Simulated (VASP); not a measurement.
Runs of VASP 6.6.1 on Co. The structure is that of space group P6_3/mmc (No. 194), or close to it. The cells are those of the table. 

```tsv
potentials or basis	spin	cell	k mesh	cutoff (eV)	smearing	gap on the mesh (eV)	pressure (GPa)	moment (μB)
VASP PAW LDA potentials, release 64 (Co_sv)	collinear, ferromagnetic start	a = 2.427, b = 2.427, c = 3.923 Å, angles 90.0, 90.0, 120.0°, 2 atoms	15 × 15 × 8	690	gaussian 0.3 eV	none	(a)	2.80
VASP PAW LDA potentials, release 64 (Co_sv)	collinear, ferromagnetic start	a = 2.427, b = 2.427, c = 3.923 Å, angles 90.0, 90.0, 120.0°, 2 atoms	15 × 15 × 8	690	fermi-dirac 0.05 eV	none	-1.3	(c)
VASP PAW LDA potentials, release 64 (Co_sv)	collinear, ferromagnetic start	a = 2.427, b = 2.427, c = 3.923 Å, angles 90.0, 90.0, 120.0°, 2 atoms	15 × 15 × 8	690	gaussian 0.1 eV	none	-1.2	3.00
VASP PAW LDA potentials, release 64 (Co)	off	a = 2.400, b = 2.400, c = 3.866 Å, angles 90.0, 90.0, 120.0°, 2 atoms	16 × 16 × 9	600	fermi-dirac 0.1 eV	none	(b)	-
VASP PAW LDA potentials, release 64 (Co)	off	a = 2.400, b = 2.400, c = 3.866 Å, angles 90.0, 90.0, 120.0°, 2 atoms	15 × 15 × 8	600	gaussian 0.2 eV	none	-1.4	-
```

Alike in all rows: task single point; level LDA.

Task: Estimate the missing entries.

Result: (a) -2.3; (b) -1.0; (c) 2.99.

Caveats: so wide a smearing shifts energies and pressures (at least some runs).

A gap of «none» marks levels without a gap at the run's occupations.

The runs don't all hold the same shells in valence.

Timing: 5 timed runs behind this (LDA single point; inputs of 2 atoms) took 26 s to 5.1 min of wall time each (median 1.7 min), on one MPI rank of various AMD EPYC and Intel Xeon processors. Launch command: `mpirun -np 1 vasp_std > vasp.out`. The hosts were shared with other jobs, which can slow a run.
